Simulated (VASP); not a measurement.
A run of VASP 6.6.1 is set up as follows.

INCAR

```
PREC = Accurate ; ENCUT = 600
EDIFF = 1E-6 ; ISMEAR = 0
SIGMA = 0.2 ; LREAL = False
LASPH = True ; NELM = 120
ALGO = Normal ; ISIF = 2
LWAVE = False ; LCHARG = False
GGA = PE ; NBANDS = 23
GGA_COMPAT = False
```

Contents of KPOINTS:

```
Automatic mesh
0
Gamma
  3 3 5
```

The input POSCAR:

```
SnC4
1.0
    3.1574508604     -3.0768928373      0.0000000000
    3.1574508604      3.0768928373      0.0000000000
    0.0000000000      0.0000000000      2.7850443509
Sn C
1 4
Direct
    0.0000000000      0.0000000000      0.0000000000
    0.6757761913      0.3242238087      0.5000000000
    0.3242238087      0.6757761913      0.5000000000
    0.3847152486      0.3847152486      0.0000000000
    0.6152847514      0.6152847514      0.0000000000
```

Potentials or basis: VASP PAW PBE potentials, release 64 (Sn_d, C).

Run with:

```sh
$ cat potpaw_PBE.64/Sn_d/POTCAR potpaw_PBE.64/C/POTCAR > POTCAR
$ mpirun -np 1 vasp_std > vasp.out
```

Predict the largest force.

0.059 eV/Å.

Estimate the band gap on the k mesh.

zero (bands 15 and 16 overlap by 1.38 eV).

What does it give for the pressure?

0.1 GPa.

Stress tensor (GPa, compression positive):
```
 0.09  0.00  0.00
 0.00  0.12  0.00
 0.00  0.00 -0.01
```

Caveat: the k points lie up to 0.48 Å⁻¹ apart, too coarse for converged energies and pressures of a metal; spin-orbit coupling is left out, which moves the levels of the heavy elements.

Run time: the PBE single point behind this (5 atoms in its input) took 12 s (wall time) on one MPI rank of Intel Xeon 8481C. The host was shared, so the time is rough.
